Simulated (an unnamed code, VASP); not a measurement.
K2H in VASP and in the unnamed code

```
CELL_PARAMETERS angstrom
-3.76053 3.76053 3.64289
3.76053 -3.76053 3.64289
3.76053 3.76053 -3.64289
ATOMIC_POSITIONS crystal
K 0.72179 0.22179 0.94357
K 0.22179 0.27821 0.50000
K 0.27821 0.77821 0.05643
K 0.77821 0.72179 0.50000
H 0.25000 0.25000 0.00000
H 0.75000 0.75000 0.00000
```

Alike in both runs: functional PBE; k mesh 8 × 8 × 8; occupations gaussian, width 0.1 eV; no spin polarisation.

The unnamed code relaxed the structure, and its values are those at the end. VASP's run is a single point on that final structure, the one shown.

```csv
,VASP,unnamed code
version,VASP 6.6.1,unnamed code
potentials or method,"VASP PAW PBE potentials, release 64 (K_sv, H)","scalar-relativistic, plane waves, PAW"
plane-wave cutoff (eV),520,420
valence electrons in the cell,38,38
```

|  | VASP | unnamed code | unnamed code less VASP |
| --- | --- | --- | --- |
| gap on the k mesh at the Fermi level (eV) | none | none | - |
| pressure (GPa) | 0.0 | 0.0 | +0.02 |

A gap of «none» marks a metal or a gap that the smearing closes.

Time and hardware:

|  | VASP | unnamed code |
| --- | --- | --- |
| wall time | not given | 59 s |
| run on | 1 core | 1 thread |
| processor | Intel Xeon Platinum 8559C (Emerald Rapids) | Arm Neoverse V2 |
| launch command | `mpirun -np 1 vasp_std > vasp.out` | `dft run input.yaml --threads 1 --pin off --max-ram 2560MiB --backend cpu --events-out ev --progress --plain --runs-dir out` |

Each run was timed once on a shared host, so it is rough. The unnamed code's time covers its whole relaxation, of 4 steps. The unnamed code was a development build.
